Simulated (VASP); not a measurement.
# Ag: single point with LDA

Crystal: Ag.

```
CELL_PARAMETERS angstrom
0.02043 2.05332 2.05332
2.05332 0.02043 2.05332
2.05332 2.05332 0.02043
ATOMIC_POSITIONS crystal
Ag 0.00000 0.00000 0.00000
```

This cell differs from its parent crystal: equal xy, yz and zx shear strains of +1 %.

```yaml
Program: VASP 6.6.1
Task: single point
Functional: LDA
Potentials_or_basis: VASP PAW LDA potentials, release 64 (Ag)
Cutoff: 520 eV
k_mesh: 15 × 15 × 15
Occupations: fermi-dirac, width 0.05 eV
Spin: no spin polarisation
```

```yaml
Pressure: -7.3 GPa
Band_gap_on_the_k_mesh: zero (an odd number of electrons rules out a gap without spin polarisation)
```

Stress tensor (GPa, compression positive):
```
-7.26 -0.20 -0.20
-0.20 -7.26 -0.20
-0.20 -0.20 -7.26
```

Levels at points of the mesh, in eV from the Fermi level:
| k point | band 2 | band 3 | band 4 | band 5 | band 6 | band 7 | band 8 | band 9 | band 10 | band 11 |
| --- | --- | --- | --- | --- | --- | --- | --- | --- | --- | --- |
| (0.00, 0.00, 0.00) | -4.96 | -4.87 | -4.87 | -3.84 | -3.84 | 15.89 | 19.07 | 19.57 | 19.57 | 24.37 |

It took 29 s on 1 thread of Intel(R) Xeon(R) Platinum 8259CL CPU @ 2.50GHz (Skylake/Cascade Lake), on a shared host, peak memory 0.18 GiB.

Caveat: the cell differs from its parent crystal (equal xy, yz and zx shear strains of +1 %); the cell stands under tension.
